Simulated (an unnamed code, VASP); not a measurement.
# InAs in VASP and in the unnamed code

```
In As
1.0
    -0.62355    2.60172    2.60172
     2.60172   -0.62355    2.60172
     2.60172    2.60172   -0.62355
In As
1 1
Direct
  0.50000 0.50000 0.50000
  0.00000 0.00000 0.00000
```

Alike in both runs: task single point; functional r2SCAN; k mesh 16 × 16 × 16; occupations gaussian, width 0.15 eV; no spin polarisation.

```csv
,VASP,unnamed code
version,VASP 6.6.1,unnamed code
potentials or method,"VASP PAW PBE potentials, release 64 (In_d, As)","scalar-relativistic, plane waves, PAW"
plane-wave cutoff (eV),520,500
valence electrons in the cell,18,28
```

|  | VASP | unnamed code | unnamed code less VASP |
| --- | --- | --- | --- |
| gap on the k mesh at the Fermi level (eV) | none | none | - |
| pressure (GPa) | -2.2 | -2.2 | -0.05 |
| traceless stress, the component that is largest in VASP (GPa) | 3.78 | 3.79 | +0.013 |

VASP's potentials were made for PBE, not for r2SCAN. A gap of «none» marks a metal or a gap that the smearing closes. VASP's potentials hold 18 valence electrons a cell and the unnamed code's 28, so a difference there can come from the potentials and not from the codes.
